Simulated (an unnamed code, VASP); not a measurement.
S in VASP and in the unnamed code

The input INCAR:

```
SYSTEM = S
PREC = Accurate
ENCUT = 520
EDIFF = 1E-6
ISMEAR = 0
SIGMA = 0.15
LREAL = .FALSE.
LASPH = .TRUE.
NELM = 80
ALGO = Normal
ISIF = 2
LWAVE = .FALSE.
LCHARG = .FALSE.
GGA = PS
NBANDS = 9
```

KPOINTS

```
regular mesh
0
G
  20 20 20
  0 0 0
```

Contents of POSCAR:

```
S
1.0
    0.0000000000      1.9943503440      1.9444915854
    1.9943503440      0.0000000000      1.9444915854
    1.9943503440      1.9943503440      0.0000000000
S
1
Direct
    0.0000000000      0.0000000000      0.0000000000
```

Input for the unnamed code:

```yaml
crystal:
  lattice:
    - [0.0, 1.994350344, 1.9444915854]
    - [1.994350344, 0.0, 1.9444915854]
    - [1.994350344, 1.994350344, 0.0]
  atoms:
    - { symbol: S, position: [0.0, 0.0, 0.0] }
basis:
  ecutwfc: 420
kpoints:
  mp_grid: { grid: [20, 20, 20] }
hamiltonian:
  xc: pbesol
scf:
  occupations: { method: gaussian, width: 0.15 }
output:
  forces: true
  stress: true
  eigenvalues: true
```

Change from the starting cell: strain +0.000 along x and y, -0.025 along z, atoms carried along.

Alike in both runs: task single point; functional PBEsol; k mesh 20 × 20 × 20; occupations gaussian, width 0.15 eV; no spin polarisation.

```csv
,VASP,unnamed code
version,VASP 6.6.1,unnamed code
potentials or method,"VASP PAW PBE potentials, release 64 (S)","scalar-relativistic, plane waves, PAW"
plane-wave cutoff (eV),520,420
valence electrons in the cell,6,6
```

VASP gave:

- gap on the k mesh at the Fermi level (eV): none
- pressure (GPa): -3.2
- traceless stress, the component that is largest in VASP (GPa): -1.41

Q: Which values does the unnamed code return?

A: gap on the k mesh at the Fermi level (eV): none; pressure (GPa): -3.2; traceless stress, the component that is largest in VASP (GPa): -1.42.

VASP's potentials were made for PBE, not for PBEsol. A gap of «none» marks a metal or a gap that the smearing closes. With one functional, cell and mesh, what is left measures potentials, basis and numerics.
